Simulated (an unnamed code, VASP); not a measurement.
One calculation of O, two programs

The input INCAR:

```
SYSTEM = O
PREC = Accurate
ENCUT = 520
EDIFF = 1E-8
ISMEAR = -1
SIGMA = 0.02
LREAL = .FALSE.
LASPH = .TRUE.
NELM = 150
ALGO = Normal
ISIF = 2
LWAVE = .FALSE.
LCHARG = .FALSE.
ISPIN = 2
MAGMOM = 1 1
LORBIT = 11
GGA = PE
LEFG = .TRUE.
NBANDS = 17
```

File KPOINTS:

```
Automatic mesh
0
G
  8 8 8
  0 0 0
```

Contents of POSCAR:

```
O
1.0
    1.6749479049      0.9670316238      3.7319995215
   -1.6749479049      0.9670316238      3.7319995215
    0.0000000000     -1.9340632475      3.7319995215
O
2
Direct
    0.9453852800      0.9453852800      0.9453852800
    0.0546147200      0.0546147200      0.0546147200
```

Input for the unnamed code:

```yaml
crystal:
  lattice:
    - [1.6749479049, 0.9670316238, 3.7319995215]
    - [-1.6749479049, 0.9670316238, 3.7319995215]
    - [0.0, -1.9340632475, 3.7319995215]
  atoms:
    - { symbol: O, position: [0.94538528, 0.94538528, 0.94538528], spin: 1.0 }
    - { symbol: O, position: [0.05461472, 0.05461472, 0.05461472], spin: 1.0 }
magnetization:
  spin_polarized: true
kpoints:
  mp_grid: { grid: [8, 8, 8] }
  band_path:
    path:
      - [0.0, 0.0, 0.0]
      - [0.5, 0.5, 0.5]
      - [0.7885715959, 0.2114284041, 0.5]
      - [0.5, -0.2114284041, 0.2114284041]
      - [0.5, 0.0, 0.0]
      - [0.0, 0.0, 0.0]
      - [0.355714202, -0.355714202, 0.0]
      - [0.644285798, 0.0, 0.355714202]
      - [0.5, 0.0, 0.5]
    npoints: 8
scf:
  occupations: { method: fermi_dirac, width: 0.02 }
hamiltonian:
  xc: pbe
  pseudopotentials: { kind: all_electron, datasets: crystal }
output:
  forces: true
  stress: true
  eigenvalues: true
  efg: { contact_densities: true }
```

Alike in both runs: task electric field gradients; functional PBE; k mesh 8 × 8 × 8; occupations fermi-dirac, width 0.02 eV; collinear spin.

|  | VASP | unnamed code |
| --- | --- | --- |
| version | VASP 6.6.1 | unnamed code |
| potentials or method | VASP PAW PBE potentials, release 64 (O), cutoff 520 eV | all-electron PAW with datasets made for the crystal, scalar-relativistic |

```tsv
	VASP	unnamed code	unnamed code less VASP
gap on the k mesh at the Fermi level (eV)	1.30	1.30	+0.001
pressure (GPa)	2.2	0.4	-1.75
traceless stress, the component that is largest in VASP (GPa)	2.62	-1.43	-4.050
rms of the force components (eV/Å)	0.444	0.210	-0.2344
net moment per atom (μB)	1.00	1.00	0.000
size of the moment on the site where the two differ most (μB)	0.81	0.57	-0.240
size of Vzz on the site where it differs most (V/Å²)	145.4	138.2	-7.14
```

Site moments also hang on the region over which each program counts them. Atom by atom the forces differ by 0.654 eV/Å (rms over components). The unnamed code ran all-electron here, and VASP with PAW potentials. The unnamed code's warnings: stability check not made.

Noted on VASP's run: the standard files for N, O and F lose accuracy on very short bonds.
